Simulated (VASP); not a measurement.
# NaH (P6_3mc) in VASP: relaxation of cell and atoms with PBE

Aim: the relaxation of cell and atoms of NaH with PBE.

Everything below comes from runs of VASP 6.6.1. Logs are shortened: lines on timing, memory, paths and dates and some standing lists are left out, and cuts for length are marked.

## (1) The cell of the first run

The structure is hexagonal, space group P6_3mc (No. 186). Conventional cell: a = 3.030 Å, b = 3.030 Å, c = 4.949 Å, α = 90.00°, β = 90.00°, γ = 120.00°. Na (site symmetry 3m) has 4 H at 1.86 Å within 2.5 Å. Within 2.5 Å of H (site symmetry 3m) lie 4 Na at 1.86 Å.

## (2) Relaxation of cell and atoms, PBE

INCAR reads:

```
SYSTEM = NaH
PREC = Accurate ; ENCUT = 1130
EDIFF = 1E-7 ; ISMEAR = -1
SIGMA = 0.02 ; LREAL = .False.
LASPH = .True. ; NELM = 120
ALGO = Normal ; ISIF = 3
LWAVE = .False. ; LCHARG = .False.
GGA = PE ; IBRION = 2
NSW = 80 ; EDIFFG = -0.005
GGA_COMPAT = .False. ; NELMIN = 4
```

KPOINTS reads:

```
regular mesh
0
Gamma
  12 12 6
  0 0 0
```

POSCAR reads:

```
NaH
1.0
    3.0303454105      0.0000000000      0.0000000000
   -1.5151727052      2.6243561077      0.0000000000
    0.0000000000      0.0000000000      4.9485540553
Na H
2 2
Direct
    0.3333333333      0.6666666667      0.0000000000
    0.6666666667      0.3333333333      0.5000000000
    0.3333333333      0.6666666667      0.3750000000
    0.6666666667      0.3333333333      0.8750000000
```

Potentials or basis: VASP PAW PBE potentials, release 64 (Na_sv, H).

Command:

```sh
cat potpaw_PBE.64/Na_sv/POTCAR potpaw_PBE.64/H/POTCAR > POTCAR
mpirun -np 1 vasp_std > vasp.out
```

OUTCAR:

```text
SYSTEM = NaH
   PREC = Accurate
   ENCUT = 1130
   EDIFF = 1E-7
   ISMEAR = -1
   LREAL = .False.
   LASPH = .True.
   NELM = 120
   ISIF = 3
   GGA = PE
   IBRION = 2
   NSW = 80
   EDIFFG = -0.005
   NELMIN = 4

 ion  position               nearest neighbor table
   1  0.333  0.667  0.000-
   2  0.667  0.333  0.500-
   3  0.333  0.667  0.375-
   4  0.667  0.333  0.875-

  LATTYP: Found a hexagonal cell.
 ALAT       =     3.0303454105
 C/A-ratio  =     1.6330000000

  Lattice vectors:

 A1 = (   3.0303454105,   0.0000000000,   0.0000000000)
 A2 = (  -1.5151727052,   2.6243561077,   0.0000000000)
 A3 = (   0.0000000000,   0.0000000000,   4.9485540553)

Analysis of symmetry for initial positions (statically):
=====================================================================
 Subroutine PRICEL returns:
 Original cell was already a primitive cell.

 Routine SETGRP: Setting up the symmetry group for a
 hexagonal supercell.

 Subroutine GETGRP returns: Found 12 space group operations
 (whereof  6 operations were pure point group operations)
 out of a pool of 24 trial point group operations.

The static configuration has the point symmetry C_3v.
 The point group associated with its full space group is C_6v.

Analysis of symmetry for dynamics (positions and initial velocities):
=====================================================================
 Subroutine PRICEL returns:
 Original cell was already a primitive cell.

 Routine SETGRP: Setting up the symmetry group for a
 hexagonal supercell.

 Subroutine GETGRP returns: Found 12 space group operations
 (whereof  6 operations were pure point group operations)
 out of a pool of 24 trial point group operations.

The dynamic configuration has the point symmetry C_3v.
 The point group associated with its full space group is C_6v.

 Subroutine INISYM returns: Found 12 space group operations
 (whereof  6 operations are pure point group operations),
 and found     1 'primitive' translations

----------------------------------------------------------------------------------------

                                     Primitive cell

  volume of cell :      39.3544

  direct lattice vectors                    reciprocal lattice vectors
     3.030345410  0.000000000  0.000000000     0.329995385  0.190522924  0.000000000
    -1.515172705  2.624356108  0.000000000     0.000000000  0.381045849  0.000000000
     0.000000000  0.000000000  4.948554055     0.000000000  0.000000000  0.202079231

  length of vectors
     3.030345410  3.030345410  4.948554055     0.381045849  0.381045849  0.202079231

  position of ions in fractional coordinates (direct lattice)
     0.333333333  0.666666667  0.000000000
     0.666666667  0.333333333  0.500000000
     0.333333333  0.666666667  0.375000000
     0.666666667  0.333333333  0.875000000

  ion indices of the primitive-cell ions
   primitive index   ion index
                 1           1
                 2           2
                 3           3
                 4           4

----------------------------------------------------------------------------------------

 KPOINTS: regular mesh

Automatic generation of k-mesh.
 Grid dimensions read from file:
 generate k-points for:   12   12    6

 Generating k-lattice:

  Cartesian coordinates                     Fractional coordinates (reciprocal lattice)
     0.027499615  0.015876910  0.000000000     0.083333333  0.000000000  0.000000000
     0.000000000  0.031753821  0.000000000     0.000000000  0.083333333  0.000000000
     0.000000000  0.000000000  0.033679872     0.000000000  0.000000000  0.166666667

  Length of vectors
     0.031753821  0.031753821  0.033679872

  Shift w.r.t. Gamma in fractional coordinates (k-lattice)
     0.000000000  0.000000000  0.000000000

 Subroutine IBZKPT returns following result:
 ===========================================

 Found     76 irreducible k-points:

 Following reciprocal coordinates:
            Coordinates               Weight
  0.000000  0.000000  0.000000      1.000000
  0.083333  0.000000  0.000000      6.000000
  0.166667  0.000000  0.000000      6.000000
  0.250000  0.000000  0.000000      6.000000
  0.333333  0.000000  0.000000      6.000000
  0.416667 -0.000000  0.000000      6.000000
[... 16 lines left out ...]
  0.250000  0.000000  0.166667     12.000000
  0.333333  0.000000  0.166667     12.000000
 [... further k-points ...]
   k-points           NKPTS =     76   k-points in BZ     NKDIM =     76   number of bands    NBANDS=     14
   number of dos      NEDOS =    301   number of ions     NIONS =      4
   total plane-waves  NPLWV =  69984
   dimension x,y,z NGX =    36 NGY =   36 NGZ =   54
   dimension x,y,z NGXF=    72 NGYF=   72 NGZF=  108
   ions per type =               2   2
   NGX,Y,Z   is equivalent  to a cutoff of  19.75, 19.75, 18.14 a.u.
   NGXF,Y,Z  is equivalent  to a cutoff of  39.50, 39.50, 36.28 a.u.
 SYSTEM =  NaH
   PREC   = accura    normal or accurate (medium, high low for compatibility)
   ISTART =      0    job   : 0-new  1-cont  2-samecut
   ICHARG =      2    charge: 1-file 2-atom 10-const
   ISPIN  =      1    spin polarized calculation?
   LNONCOLLINEAR =      F non collinear calculations
   LSORBIT =      F    spin-orbit coupling
   LASPH  =      T    aspherical Exc in radial PAW
   ENCUT  = 1130.0 eV  83.05 Ry    9.11 a.u.   8.31  8.31 13.56*2*pi/ulx,y,z
   NELM   =    120;   NELMIN=  4; NELMDL= -5     # of ELM steps
   EDIFF  = 0.1E-06   stopping-criterion for ELM
   LREAL  =      F    real-space projection
   EDIFFG = -.5E-02   stopping-criterion for IOM
   NSW    =     80    number of steps for IOM
   IBRION =      2    ionic relax: 0-MD 1-quasi-New 2-CG
   NFREE  =      1    steps in history (QN), initial steepest desc. (CG)
   ISIF   =      3    stress and relaxation
   ISYM   =      2    0-nonsym 1-usesym 2-fastsym
   POTIM  = 0.5000    time-step for ionic-motion
   TEBEG  =    0.0;   TEEND  =   0.0 temperature during run
   PSTRESS=    0.0 pullay stress
   NELECT =      20.0000    total number of electrons
   NUPDOWN=      -1.0000    fix difference up-down
   EMIN   =  10.00;   EMAX   =-10.00  energy-range for DOS
   EFERMI =   0.00;   METHOD = LEGACY
   ISMEAR =    -1;   SIGMA  =   0.02  broadening in eV -4-tet -1-fermi 0-gaus
   EFERMI_NEDOS =   21; number of points for ismear=-14 and -15
   IALGO  =     38    algorithm
   IMIX   =      4    mixing-type and parameters
     AMIX     =   0.40;   BMIX     =  1.00
     AMIX_MAG =   1.60;   BMIX_MAG =  1.00
  volume/ion in A,a.u.               =       9.84        66.39
  Fermi-wavevector in a.u.,A,eV,Ry     =   1.306433  2.468800 23.221972  1.706767
  Thomas-Fermi vector in A             =   2.437235
   LORBIT       =      0    0 simple, 1 ext, 2 COOP (PROOUT), +10 PAW based schemes
   GGA     = PE    functional components
   LHFCALC =     F    Hartree Fock is set to
   AEXX    =    0.0000 exact exchange contribution
   IVDW    =     0    specifies the selected vdW correction
   LEPSILON=     F    determine dielectric tensor
   LRPA    =     F    only Hartree local field effects (RPA)
 conjugate gradient relaxation of ions
 non-spin polarized calculation
  energy-cutoff  :     1130.00
  volume of cell :       39.35
 maximum number of plane-waves:      3415
 NGX is ok and might be reduce to    36

--------------------------------------- Ionic step        1  -------------------------------------------

 number of electron      19.9999996 magnetization

 Free energy of the ion-electron system (eV)
  ---------------------------------------------------
  ext. energy  EPLUGINS =         0.00000000
  ---------------------------------------------------
  free energy    TOTEN  =        -8.12632321 eV

  energy without entropy =       -8.12632321  energy(sigma->0) =       -8.12632321

 E-fermi :   1.3106     XC(G=0):  -8.8092

 val. band max:        0.9169185330   @ k =   0.2500   0.2500   0.0000
 cond. band min:       4.9888796108   @ k =   0.0000   0.0000   0.0000
 fundamental gap:      4.0719610778
 Fermi energy:         1.3105922603

 k-point     1 :       0.0000    0.0000    0.0000
  band No.  band energies     occupation
      1     -48.6805      2.00000
      2     -48.6451      2.00000
      3     -20.8042      2.00000
      4     -20.5178      2.00000
      5     -20.5177      2.00000
      6     -20.4813      2.00000
      7     -20.4813      2.00000
      8     -20.4754      2.00000
      9      -3.7263      2.00000
     10      -0.2056      2.00000
     11       4.9889      0.00000
     12      12.6280      0.00000
[... 917 lines left out ...]
  FREE ENERGIE OF THE ION-ELECTRON SYSTEM (eV)
  ---------------------------------------------------
  free  energy   TOTEN  =        -9.8411637641 eV

  energy  without entropy=       -9.8411637641  energy(sigma->0) =       -9.84116376

[... ionic steps 4 to 33 ...]

--------------------------------------- Ionic step       34  -------------------------------------------

 number of electron      20.0000016 magnetization

------------------------ aborting loop because EDIFF is reached ----------------------------------------

  FORCE on cell =-STRESS in cart. coord.  units (eV):
  Direction    XX          YY          ZZ          XY          YZ          ZX
  --------------------------------------------------------------------------------------
  -------------------------------------------------------------------------------------
  Total       -0.0477535     -0.0477535     -0.0030927     -0.0000000      0.0000000      0.0000000
  in kB       -1.1811108     -1.1811108     -0.0764941     -0.0000000      0.0000000      0.0000000
  external PRESSURE =      -0.8129053 kB  Pullay stress =       0.0000000 kB
[... 61 lines left out ...]
  energy  without entropy=       -9.9844386904  energy(sigma->0) =       -9.98443869

--------------------------------------- Ionic step       36  -------------------------------------------

 number of electron      20.0000016 magnetization

 Free energy of the ion-electron system (eV)
  ---------------------------------------------------
  ext. energy  EPLUGINS =         0.00000000
  ---------------------------------------------------
  free energy    TOTEN  =        -9.98445518 eV

  energy without entropy =       -9.98445518  energy(sigma->0) =       -9.98445518

 E-fermi :  -0.6851     XC(G=0):  -7.0919

 val. band max:       -1.1337195589   @ k =   0.1667   0.0833   0.0000
 cond. band min:       2.2969784445   @ k =   0.3333   0.3333   0.0000
 fundamental gap:      3.4306980034
 Fermi energy:        -0.6850535939

 k-point     1 :       0.0000    0.0000    0.0000
  band No.  band energies     occupation
      1     -51.4098      2.00000
      2     -51.4002      2.00000
      3     -23.3792      2.00000
      4     -23.3303      2.00000
      5     -23.3303      2.00000
      6     -23.3034      2.00000
      7     -23.3034      2.00000
      8     -23.2910      2.00000
      9      -4.4509      2.00000
     10      -1.1713      2.00000
     11       3.6561      0.00000
     12       7.0100      0.00000
[... 424 lines left out ...]
  FREE ENERGIE OF THE ION-ELECTRON SYSTEM (eV)
  ---------------------------------------------------
  free  energy   TOTEN  =        -9.9844551775 eV

  energy  without entropy=       -9.9844551775  energy(sigma->0) =       -9.98445518

 reached required accuracy - stopping structural energy minimisation
```

Wall time 33 min (1 thread of Intel Xeon Platinum 8488C (Sapphire Rapids), shared host); peak memory 0.33 GiB.

Results:

| Quantity | Value |
| --- | --- |
| Free energy | -9.9845 eV |
| Relaxed volume | 16.15 Å³/atom |
| Relaxed cell | a = 3.905 Å, b = 3.905 Å, c = 4.891 Å, α = 90.00°, β = 90.00°, γ = 120.00° |
| Space group after relaxing (to 0.1 Å) | P6_3/mmc (No. 194) |
| Energy gained by relaxing | 464.5 meV/atom |
| Ionic steps | 36 |
| Pressure after relaxing | 0.0 GPa |
| Band gap on the k mesh | 3.43 eV (least direct gap 4.15 eV) |

Step by step:
| step | energy change (eV) | largest force (eV/Å) | pressure (GPa) | volume (Å³) |
| --- | --- | --- | --- | --- |
| 1 | 0.0000 | 0.0322 | 30.34 | 39.35 |
| 2 | -1.3310 | 0.0492 | 9.96 | 50.95 |
| 3 | -1.7148 | 0.0464 | 3.31 | 60.86 |
| 4 | -1.6574 | 0.0282 | -3.58 | 84.38 |
| 5 | -1.8079 | 0.0395 | 0.28 | 69.68 |
| 6 | -1.8088 | 0.0388 | 0.02 | 70.64 |
| 7 | -1.8085 | 0.0381 | -0.19 | 71.39 |
| 8 | -1.8095 | 0.0380 | -0.12 | 71.11 |
| 9 | -1.8117 | 0.0390 | 0.09 | 70.27 |
| 10 | -1.8115 | 0.0477 | 0.52 | 68.60 |
| 11 | -1.8123 | 0.0430 | 0.31 | 69.43 |
| 12 | -1.8134 | 0.0384 | 0.26 | 69.55 |
| 13 | -1.8160 | 0.0259 | 0.13 | 69.89 |
| 14 | -1.8178 | 0.0090 | -0.18 | 70.55 |
| 15 | -1.8185 | 0.0030 | -0.08 | 70.03 |
| 16 | -1.8188 | 0.0032 | 0.04 | 69.44 |
| 17 | -1.8188 | 0.0041 | 0.06 | 69.34 |
| 18 | -1.8192 | 0.0021 | 0.06 | 69.14 |
| 19 | -1.8207 | 0.0241 | 0.01 | 68.52 |
| 20 | -1.8260 | 0.0810 | -0.09 | 67.15 |
| 21 | -1.8191 | 0.1434 | 0.01 | 63.87 |
| 22 | -1.8256 | 0.1252 | -0.10 | 66.41 |
| 23 | -1.8274 | 0.1591 | -0.11 | 65.19 |
| 24 | -1.8270 | 0.1612 | -0.10 | 65.01 |
| 25 | -1.8378 | 0.1240 | -0.03 | 64.89 |
| 26 | -1.8503 | 0.0572 | 0.21 | 64.58 |
| 27 | -1.8508 | 0.0466 | 0.27 | 64.50 |
| 28 | -1.8524 | 0.0413 | 0.05 | 64.97 |
| 29 | -1.8534 | 0.0337 | -0.29 | 65.72 |
| 30 | -1.8548 | 0.0291 | -0.26 | 65.55 |
| 31 | -1.8577 | 0.0116 | -0.15 | 65.04 |
| 32 | -1.8531 | 0.0516 | 0.18 | 64.01 |
| 33 | -1.8580 | 0.0038 | -0.10 | 64.85 |
| 34 | -1.8581 | 0.0001 | -0.08 | 64.78 |
| 35 | -1.8581 | 0.0013 | 0.05 | 64.51 |
| 36 | -1.8581 | 0.0009 | 0.00 | 64.60 |

Final structure:
```cif
data_structure
_symmetry_space_group_name_H-M 'P 1'
_symmetry_Int_Tables_number 1
_cell_length_a 3.9054
_cell_length_b 3.9054
_cell_length_c 4.8906
_cell_angle_alpha 90.000
_cell_angle_beta 90.000
_cell_angle_gamma 120.000
_cell_volume 64.60
loop_
_atom_site_label
_atom_site_type_symbol
_atom_site_fract_x
_atom_site_fract_y
_atom_site_fract_z
_atom_site_occupancy
Na1 Na 0.33333 0.66667 0.93779 1
Na2 Na 0.66667 0.33333 0.43779 1
H1 H 0.33333 0.66667 0.43721 1
H2 H 0.66667 0.33333 0.93721 1
```

Caveat: the volume moved by over 15 % at a fixed basis, so the end points are rough; the structure was generated, so it needn't be the stable form of NaH. A k mesh can miss the band edges.
